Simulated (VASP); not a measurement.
A run of VASP 6.6.1:

Contents of INCAR:

```
SYSTEM = Cs
  ALGO = Normal
  EDIFF = 1E-6
  EDIFFG = -0.005
  ENCUT = 600
  GGA = PS
  IBRION = 2
  ISIF = 3
  ISMEAR = -1
  LASPH = .True.
  LCHARG = .False.
  LREAL = .False.
  LWAVE = .False.
  NELM = 80
  NSW = 32
  PREC = Accurate
  PSTRESS = 18.0
  SIGMA = 0.08
```

KPOINTS

```
k-points
0
Gamma
  11 11 11
  0 0 0
```

POSCAR

```
Cs
1.0
   -2.5906987181      2.5906987181      2.5906987181
    2.5906987181     -2.5906987181      2.5906987181
    2.5906987181      2.5906987181     -2.5906987181
Cs
1
Direct
    0.0000000000      0.0000000000      0.0000000000
```

Potentials or basis: VASP PAW PBE potentials, release 64 (Cs_sv).

Run with:

```bash
$ cat potpaw_PBE.64/Cs_sv/POTCAR > POTCAR
$ mpirun -np 1 vasp_std > vasp.out
```

Hardware: 1 thread of Intel Xeon 8481C, on a shared host.

**Question.** Estimate the wall time of this run.

**Answer.** Wall time 21 s on 1 thread of Intel Xeon 8481C, on a shared host, peak memory 0.21 GiB. Counts: scf iterations 10, k points 56, ion steps 1.
